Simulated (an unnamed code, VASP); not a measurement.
## One calculation of AgSn2SeI3, two programs

Contents of INCAR:

```
SYSTEM = AgSn2SeI3
ALGO = Normal
EDIFF = 1E-7
EDIFFG = -0.08
ENCUT = 600
GGA = PE
IBRION = 2
ISIF = 3
ISMEAR = 0
LASPH = .TRUE.
LCHARG = .FALSE.
LREAL = .FALSE.
LWAVE = .FALSE.
NELM = 80
NSW = 36
PREC = Accurate
SIGMA = 0.15
```

The input KPOINTS:

```
k-points
0
G
  2 2 2
  0 0 0
```

The input POSCAR:

```
AgSn2SeI3
1.0
    7.3441320000      0.0000000000      0.0000000000
   -3.6720660000      6.3602048800      0.0000000000
    0.0000000000      0.0000000000      5.9768597800
Ag Sn Se I
1 2 1 3
Direct
    0.0000000000      0.0000000000      0.0000000000
    0.3333333300      0.6666666700      0.0000000000
    0.6666666700      0.3333333300      0.0000000000
    0.0000000000      0.0000000000      0.5000000000
    0.5000000000      0.0000000000      0.0000000000
    0.0000000000      0.5000000000      0.0000000000
    0.5000000000      0.5000000000      0.0000000000
```

Input for the unnamed code:

```yaml
crystal:
  lattice:
    - [7.344132, 0.0, 0.0]
    - [-3.672066, 6.36020488, 0.0]
    - [0.0, 0.0, 5.97685978]
  atoms:
    - { symbol: Ag, position: [0.0, 0.0, 0.0] }
    - { symbol: Sn, position: [0.33333333, 0.66666667, 0.0] }
    - { symbol: Sn, position: [0.66666667, 0.33333333, 0.0] }
    - { symbol: Se, position: [0.0, 0.0, 0.5] }
    - { symbol: I, position: [0.5, 0.0, 0.0] }
    - { symbol: I, position: [0.0, 0.5, 0.0] }
    - { symbol: I, position: [0.5, 0.5, 0.0] }
basis:
  ecutwfc: 420
kpoints:
  mp_grid: { grid: [2, 2, 2] }
hamiltonian:
  xc: pbe
scf:
  occupations: { method: gaussian, width: 0.15 }
  lower_state_search: "off"
output:
  forces: true
  stress: true
  eigenvalues: true
relax:
  adjacent_minimum: "off"
  f_tol: 0.08
  max_steps: 16
  cell: { stress_tol: 0.8 }
```

Alike in both runs: task relaxation of cell and atoms; functional PBE; k mesh 2 × 2 × 2; occupations gaussian, width 0.15 eV; no spin polarisation.

```csv
,VASP,unnamed code
version,VASP 6.6.1,unnamed code
potentials or method,"VASP PAW PBE potentials, release 64 (Ag, Sn_d, Se, I), cutoff 600 eV","scalar-relativistic, plane waves, PAW"
valence electrons in the cell,66,114
```

|  | VASP | unnamed code | unnamed code less VASP |
| --- | --- | --- | --- |
| gap on the k mesh at the Fermi level, each at its own relaxed structure (eV) | none | none | - |
| relaxed volume (Å³/atom) | 63.44 | 64.96 | +1.521 |
| relaxed cell length with the largest relative difference (Å) | 10.394 | 10.519 | +0.1252 |

A gap of «none» marks a metal or a gap that the smearing closes. VASP's potentials hold 66 valence electrons a cell and the unnamed code's 114, so a difference there can come from the potentials and not from the codes.

The k mesh is coarse, so the values compare programs but aren't converged. Neither program's run includes spin-orbit coupling. Noted on VASP's run: the volume moved by over 15 %.

Time and hardware:

|  | unnamed code | VASP |
| --- | --- | --- |
| wall time | 119 s | not given |
| run on | 1 thread | 1 core |
| processor | Arm Neoverse V1 | AMD EPYC 9R14 (Zen 4) |
| launch command | `dft run input.yaml --threads 1 --pin off --max-ram 2560MiB --backend cpu --events-out ev --progress --plain --runs-dir out` | `mpirun -np 1 vasp_std > vasp.out` |

Each time is that of a single run on a shared host, so it is rough. The unnamed code's time covers its whole relaxation, of 16 steps. The unnamed code was a development build. These times show the scale of the cost.
